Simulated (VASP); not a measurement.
**Hf8CO16 (a cell with a defect): single point with LDA**

The system is Hf8CO16 (a cell with a defect).

```xyz
25
Lattice="0.0000 5.0697 5.1017 5.2943 0.0000 5.1017 5.2943 5.0697 0.0000" Properties=species:S:1:pos:R:3 pbc="T T T"
Hf    0.1533    1.3900    1.2419
Hf    5.3346    6.4641    6.3910
Hf    7.8852    6.4473    3.9291
Hf    7.8173    6.4153    9.0102
Hf    2.8919    3.7566    1.3206
Hf    2.8624    3.4273    6.3685
Hf    5.2442    3.7869    3.8567
Hf   10.4895    8.7940    8.9249
O     1.8369    0.0966    1.6079
O     7.2326    5.4597    6.9595
O     6.0065    5.5522    4.4610
O     5.9661    5.5212    9.4826
O     4.0504    2.5850    2.6764
O     9.2557    7.3013    7.6844
O     4.1005    2.3344    5.1224
O     4.1363    7.5536    5.0706
O     6.7435    2.7857    5.0928
O     6.6965    7.8749    5.0862
O     1.3166    2.6567    2.4894
O     6.6060    7.7994    7.6413
O     4.6742    4.7678    1.9053
O     4.5912    4.6148    7.0351
O     8.6797    4.7004    4.4517
O     3.3907    4.6655    4.4119
C     2.9460    5.9375    6.9162
```

```json
{"Program": "VASP 6.6.1", "Task": "single point", "Functional": "LDA", "Potentials or basis": "VASP PAW LDA potentials, release 64 (Hf_pv, O, C)", "Cutoff": "520 eV", "k mesh": "1 × 1 × 1, shifted", "Occupations": "fermi-dirac, width 0.01 eV", "Spin": "no spin polarisation"}
```

```json
{"Pressure": "-9.5 GPa", "Largest force": "0.368 eV/Å", "Band gap on the k mesh": "0.96 eV"}
```

Forces on the atoms (eV/Å):
```
Hf   0.019  0.054  0.114
Hf   0.101  0.026  0.065
Hf  -0.023  0.142  0.024
Hf  -0.077 -0.035 -0.056
Hf   0.061 -0.093 -0.002
Hf  -0.166 -0.137 -0.093
Hf  -0.204 -0.140 -0.136
Hf  -0.079 -0.010  0.131
O    0.302  0.029  0.077
O    0.050 -0.105  0.162
O    0.061 -0.058 -0.052
O    0.134 -0.061 -0.003
O   -0.225  0.257 -0.093
O   -0.108  0.223 -0.165
O   -0.039 -0.026  0.155
O    0.109  0.069 -0.103
O    0.027 -0.087 -0.121
O    0.228  0.032  0.008
O   -0.017 -0.225  0.043
O    0.063 -0.127 -0.024
O   -0.048  0.093 -0.161
O   -0.332  0.031 -0.155
O    0.059  0.137  0.135
O    0.091  0.114  0.188
C    0.014 -0.103  0.060
```

Stress tensor (GPa, compression positive):
```
-14.93   1.48   1.41
  1.48  -4.72   1.46
  1.41   1.46  -8.83
```

Levels at points of the mesh, in eV from the valence-band top:
| k point | band 86 | band 87 | band 88 | band 89 | band 90 | band 91 | band 92 | band 93 | band 94 | band 95 |
| --- | --- | --- | --- | --- | --- | --- | --- | --- | --- | --- |
| (0.25, 0.25, 0.25) | -2.71 | -2.52 | -2.39 | -1.92 | 0.00 | 1.06 | 2.19 | 2.30 | 2.55 | 2.64 |

Wall time 4.5 min on 1 thread of Intel Xeon 8481C, with other jobs on the host, peak memory 0.37 GiB.

Caveat: spin-orbit coupling is left out, which moves the levels of the heavy elements.
